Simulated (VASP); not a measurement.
# BPWS2 (an interface model) in VASP: single point with PBEsol

Aim: the single point of BPWS2 (an interface model) with PBEsol.

All numbers are computed with VASP 6.6.1; they aren't measurements. Logs are shortened: lines on timing, memory, paths and dates and some standing lists are left out, and cuts for length are marked.

## Step 1: The cell of the first run

The cell holds layers of an interface, 5 atoms: a = 3.163 Å, b = 3.163 Å, c = 21.340 Å, α = 90.00°, β = 90.00°, γ = 120.00°.

## Step 2: Single point, PBEsol, non-collinear spin, zero start, spin-orbit coupling

Contents of INCAR:

```
PREC     = Accurate       # precision mode
ENCUT    = 420            # plane-wave cutoff, eV
EDIFF    = 1E-6           # SCF threshold, eV
ISMEAR   = 0              # smearing method
SIGMA    = 0.04           # smearing width, eV
LREAL    = False          # projectors in reciprocal space
LASPH    = True           # aspherical terms in the spheres
NELM     = 200            # most SCF steps
ALGO     = Normal         # electronic algorithm
ISIF     = 2              # what is computed and relaxed
LWAVE    = False          # write WAVECAR
LCHARG   = False          # write CHGCAR
MAGMOM   = 0 0 0 0 0 0 0 0 0 0 0 0 0 0 0 # initial moments
LORBIT   = 11             # projections on sites
LSORBIT  = True           # spin-orbit coupling
GGA_COMPAT= False        
LORBMOM  = True         
LMAXMIX  = 4              # l up to which the mixer works
LDIPOL   = True         
IDIPOL   = 3            
DIPOL    = 0.5 0.5 0.514
GGA      = PS             # functional
NBANDS   = 49             # bands
NELMDL   = -8
```

Contents of KPOINTS:

```
Automatic mesh
0
Gamma
  12 12 1
```

Contents of POSCAR:

```
BPWS2
1.0
    3.1631428092      0.0000000000      0.0000000000
   -1.5815714046      2.7393620286      0.0000000000
    0.0000000000      0.0000000000     21.3400000000
S W B P
2 1 1 1
Direct
    0.6666666667      0.3333333333      0.3536170862
    0.6666666667      0.3333333333      0.4996916866
    0.3333333333      0.6666666667      0.4266586379
    0.3333333333      0.6666666667      0.6466843024
    0.0000000000      0.0000000000      0.6455132354
```

Potentials or basis: VASP PAW PBE potentials, release 64 (S, W_sv, B, P).

Command:

```console
> cat potpaw_PBE.64/S/POTCAR potpaw_PBE.64/W_sv/POTCAR potpaw_PBE.64/B/POTCAR potpaw_PBE.64/P/POTCAR > POTCAR
> mpirun -np 1 vasp_ncl > vasp.out
```

OUTCAR:

```text
PREC = Accurate
   ENCUT = 420
   EDIFF = 1E-6
   ISMEAR = 0
   LREAL = False
   LASPH = True
   NELM = 200
   ISIF = 2
   LORBIT = 11
   LSORBIT = True
   GGA = PS
   NELMDL = -8

 ion  position               nearest neighbor table
   1  0.667  0.333  0.354-   3 2.40   3 2.40   3 2.40
   2  0.667  0.333  0.500-   3 2.40   3 2.40   3 2.40
   3  0.333  0.667  0.427-   2 2.40   2 2.40   2 2.40   1 2.40   1 2.40   1 2.40
   4  0.333  0.667  0.647-   5 1.83   5 1.83   5 1.83
   5  0.000  0.000  0.646-   4 1.83   4 1.83   4 1.83

  LATTYP: Found a hexagonal cell.
 ALAT       =     3.1631428092
 C/A-ratio  =     6.7464548037

  Lattice vectors:

 A1 = (   3.1631428092,   0.0000000000,   0.0000000000)
 A2 = (  -1.5815714046,   2.7393620286,   0.0000000000)
 A3 = (   0.0000000000,   0.0000000000,  21.3400000000)

Analysis of symmetry for initial positions (statically):
=====================================================================
 Subroutine PRICEL returns:
 Original cell was already a primitive cell.

 Routine SETGRP: Setting up the symmetry group for a
 hexagonal supercell.

 Subroutine GETGRP returns: Found  6 space group operations
 (whereof  6 operations were pure point group operations)
 out of a pool of 24 trial point group operations.

The static configuration has the point symmetry C_3v.

Analysis of symmetry for dynamics (positions and initial velocities):
=====================================================================
 Subroutine PRICEL returns:
 Original cell was already a primitive cell.

 Routine SETGRP: Setting up the symmetry group for a
 hexagonal supercell.

 Subroutine GETGRP returns: Found  6 space group operations
 (whereof  6 operations were pure point group operations)
 out of a pool of 24 trial point group operations.

The dynamic configuration has the point symmetry C_3v.

Analysis of structural, dynamic, and magnetic symmetry:
=====================================================================
 Subroutine PRICEL returns:
 Original cell was already a primitive cell.

 Routine SETGRP: Setting up the symmetry group for a
 hexagonal supercell.

 Subroutine GETGRP returns: Found  6 space group operations
 (whereof  6 operations were pure point group operations)
 out of a pool of 24 trial point group operations.

The overall configuration has the point symmetry C_3v.

 Subroutine INISYM returns: Found  6 space group operations
 (whereof  6 operations are pure point group operations),
 and found     1 'primitive' translations

----------------------------------------------------------------------------------------

                                     Primitive cell

  volume of cell :     184.9110

  direct lattice vectors                    reciprocal lattice vectors
     3.163142809  0.000000000  0.000000000     0.316141275  0.182524250  0.000000000
    -1.581571405  2.739362029  0.000000000     0.000000000  0.365048500  0.000000000
     0.000000000  0.000000000 21.340000000     0.000000000  0.000000000  0.046860356

  length of vectors
     3.163142809  3.163142809 21.340000000     0.365048500  0.365048500  0.046860356

  position of ions in fractional coordinates (direct lattice)
     0.666666667  0.333333333  0.353617086
     0.666666667  0.333333333  0.499691687
     0.333333333  0.666666667  0.426658638
     0.333333333  0.666666667  0.646684302
     0.000000000  0.000000000  0.645513235

  ion indices of the primitive-cell ions
   primitive index   ion index
                 1           1
                 2           2
                 3           3
                 4           4
                 5           5

----------------------------------------------------------------------------------------

 KPOINTS: Automatic mesh

Automatic generation of k-mesh.
 Grid dimensions read from file:
 generate k-points for:   12   12    1

 Generating k-lattice:

  Cartesian coordinates                     Fractional coordinates (reciprocal lattice)
     0.026345106  0.015210354  0.000000000     0.083333333 -0.000000000  0.000000000
     0.000000000  0.030420708  0.000000000     0.000000000  0.083333333  0.000000000
     0.000000000  0.000000000  0.046860356     0.000000000  0.000000000  1.000000000

  Length of vectors
     0.030420708  0.030420708  0.046860356

  Shift w.r.t. Gamma in fractional coordinates (k-lattice)
     0.000000000  0.000000000  0.000000000

 Subroutine IBZKPT returns following result:
[... 93 lines left out ...]
 number of electron      33.9999997 magnetization       0.0000000     -0.0000000     -0.0000000

 number of electron      33.9999997 magnetization      -0.0000000      0.0000000      0.0000000

 dipolmoment           0.000000      0.000000     -0.010989 electrons x Angstroem

 Free energy of the ion-electron system (eV)
  ---------------------------------------------------
  ext. energy  EPLUGINS =         0.00000000
  ---------------------------------------------------
  free energy    TOTEN  =       -38.72859979 eV

  energy without entropy =      -38.72859979  energy(sigma->0) =      -38.72859979

 E-fermi :   0.1590     XC(G=0):  -5.1971

 val. band max:       -0.0575454200   @ k =   0.3333   0.3333   0.0000
 cond. band min:       0.6332620412   @ k =   0.3333   0.3333   0.0000
 fundamental gap:      0.6908074612
 Fermi energy:         0.1590444284

 k-point     1 :       0.0000    0.0000    0.0000
  band No.  band energies     occupation
      1     -74.4355      1.00000
      2     -74.4355      1.00000
      3     -44.5023      1.00000
      4     -44.5023      1.00000
      5     -35.8831      1.00000
      6     -35.8831      1.00000
[... 1165 lines left out ...]
     45       4.9855      0.00000
     46       4.9947      0.00000

 [... further k-points ...]

 [bands above 46 left out]

------------------------ aborting loop because EDIFF is reached ----------------------------------------

 vacuum level on the upper side and lower side of the slab       (xc-potential included)        -0.130         0.020

  FORCE on cell =-STRESS in cart. coord.  units (eV):
  Direction    XX          YY          ZZ          XY          YZ          ZX
  --------------------------------------------------------------------------------------
  -------------------------------------------------------------------------------------
  Total        0.9322872      0.9322872      0.6229445     -0.0000000      0.0000000      0.0000000
  in kB        8.0778846      8.0778846      5.3975577     -0.0000000      0.0000000      0.0000000
  external PRESSURE =       7.1844423 kB  Pullay stress =       0.0000000 kB

 VOLUME and BASIS-vectors are now :
 -----------------------------------------------------------------------------
  energy-cutoff  :      420.00
  volume of cell :      184.91
      direct lattice vectors                 reciprocal lattice vectors
     3.163142809  0.000000000  0.000000000     0.316141275  0.182524250  0.000000000
    -1.581571405  2.739362029  0.000000000     0.000000000  0.365048500  0.000000000
     0.000000000  0.000000000 21.340000000     0.000000000  0.000000000  0.046860356

 POSITION                                       TOTAL-FORCE (eV/Angst)
 -----------------------------------------------------------------------------------
      1.58157      0.91312      7.54619        -0.000000      0.000000     -0.092542
      1.58157      0.91312     10.66342        -0.000000     -0.000000      0.044189
     -0.00000      1.82624      9.10490         0.000000      0.000000     -0.045935
     -0.00000      1.82624     13.80024        -0.000000      0.000000      0.033344
      0.00000      0.00000     13.77525         0.000000     -0.000000      0.060943
 -----------------------------------------------------------------------------------
    total drift:                                0.000000     -0.000000     -0.000213

  FREE ENERGIE OF THE ION-ELECTRON SYSTEM (eV)
  ---------------------------------------------------
  free  energy   TOTEN  =       -38.7285997915 eV

  energy  without entropy=      -38.7285997915  energy(sigma->0) =      -38.72859979

 vacuum level on the upper side and lower side of the slab         4.992         5.216

 orbital moment (x)

 # of ion     p       d       tot
 ----------------------------------------
  1        -0.000   0.000  -0.000
  2         0.000   0.000   0.000
  3         0.000  -0.000  -0.000
  4         0.000   0.000   0.000
  5        -0.000   0.000  -0.000
 ----------------------------------------
           -0.000  -0.000  -0.000

 orbital moment (y)

 # of ion     p       d       tot
 ----------------------------------------
  1         0.000   0.000   0.000
  2        -0.000   0.000  -0.000
  3         0.000  -0.000  -0.000
  4         0.000   0.000   0.000
  5        -0.000   0.000  -0.000
 ----------------------------------------
            0.000  -0.000   0.000

 orbital moment (z)

 # of ion     p       d       tot
 ----------------------------------------
  1         0.000   0.000   0.000
  2         0.000   0.000   0.000
  3         0.000   0.000   0.000
  4         0.000   0.000   0.000
  5         0.000   0.000   0.000
 ----------------------------------------
            0.000   0.000   0.000

 Spin-Orbit-Coupling matrix elements

 Ion:    1  E_soc:     -0.0029754
 l=   1
     0.0000000    -0.0004616    -0.0005645
    -0.0004616     0.0000000    -0.0004616
    -0.0005645    -0.0004616     0.0000000
 l=   2
     0.0000000     0.0000000     0.0000000     0.0000000     0.0000000
     0.0000000     0.0000000     0.0000000     0.0000000     0.0000000
     0.0000000     0.0000000     0.0000000     0.0000000     0.0000000
     0.0000000     0.0000000     0.0000000     0.0000000     0.0000000
     0.0000000     0.0000000     0.0000000     0.0000000     0.0000000
 l=   3
     0.0000000     0.0000000     0.0000000     0.0000000     0.0000000     0.0000000     0.0000000
     0.0000000     0.0000000     0.0000000     0.0000000     0.0000000     0.0000000     0.0000000
     0.0000000     0.0000000     0.0000000     0.0000000     0.0000000     0.0000000     0.0000000
     0.0000000     0.0000000     0.0000000     0.0000000     0.0000000     0.0000000     0.0000000
[... 69 lines left out ...]
 l=   2
     0.0000000     0.0000000     0.0000000     0.0000000     0.0000000
     0.0000000     0.0000000     0.0000000     0.0000000     0.0000000
     0.0000000     0.0000000     0.0000000     0.0000000     0.0000000
     0.0000000     0.0000000     0.0000000     0.0000000     0.0000000
     0.0000000     0.0000000     0.0000000     0.0000000     0.0000000
 l=   3
     0.0000000     0.0000000     0.0000000     0.0000000     0.0000000     0.0000000     0.0000000
     0.0000000     0.0000000     0.0000000     0.0000000     0.0000000     0.0000000     0.0000000
     0.0000000     0.0000000     0.0000000     0.0000000     0.0000000     0.0000000     0.0000000
     0.0000000     0.0000000     0.0000000     0.0000000     0.0000000     0.0000000     0.0000000
     0.0000000     0.0000000     0.0000000     0.0000000     0.0000000     0.0000000     0.0000000
     0.0000000     0.0000000     0.0000000     0.0000000     0.0000000     0.0000000     0.0000000
     0.0000000     0.0000000     0.0000000     0.0000000     0.0000000     0.0000000     0.0000000

 total charge

# of ion       s       p       d       tot
------------------------------------------
    1        1.352   2.349   0.000   3.701
    2        1.353   2.346   0.000   3.700
    3        2.325   6.340   3.421  12.085
    4        0.707   1.296   0.000   2.003
    5        0.994   1.638   0.000   2.633
--------------------------------------------------
tot          6.732  13.969   3.421  24.122

 magnetization (x)

# of ion       s       p       d       tot
------------------------------------------
    1        0.000   0.000   0.000   0.000
    2        0.000   0.000   0.000   0.000
    3        0.000   0.000   0.000   0.000
    4       -0.000   0.000   0.000  -0.000
    5        0.000  -0.000   0.000  -0.000
--------------------------------------------------
tot          0.000  -0.000   0.000  -0.000

 magnetization (y)

# of ion       s       p       d       tot
------------------------------------------
    1        0.000   0.000   0.000   0.000
    2        0.000  -0.000   0.000  -0.000
    3       -0.000  -0.000  -0.000  -0.000
    4        0.000   0.000   0.000   0.000
    5       -0.000   0.000   0.000   0.000
--------------------------------------------------
tot         -0.000  -0.000  -0.000  -0.000

 magnetization (z)

# of ion       s       p       d       tot
------------------------------------------
    1       -0.000   0.000   0.000  -0.000
    2        0.000   0.000   0.000   0.000
    3        0.000   0.000   0.000   0.000
    4       -0.000  -0.000   0.000  -0.000
    5        0.000   0.000   0.000   0.000
--------------------------------------------------
tot         -0.000   0.000   0.000   0.000
```

Run time: 35 min. Hardware: 1 thread of Intel Xeon 8259CL, shared host; peak memory 0.8 GiB.

What came out:

```yaml
Free_energy: -38.7286 eV
Largest_force: 0.093 eV/Å
Net_moment: 0.00 μB per cell
Valence_electrons_inside_the_program's_atomic_spheres: S 3.70; W 12.09; B 2.00; P 2.63
```

Forces on the atoms (eV/Å):
```
S    0.000  0.000 -0.093
S    0.000  0.000  0.044
W    0.000  0.000 -0.046
B    0.000  0.000  0.033
P    0.000  0.000  0.061
```

Moments on the atoms (μB; x, y, z):
```
S   0.00 0.00 0.00
S   0.00 0.00 0.00
W   0.00 0.00 0.00
B   0.00 0.00 0.00
P   0.00 0.00 0.00
```

Caveat: the PAW data sets were made with another functional, which shifts forces and pressure a little.
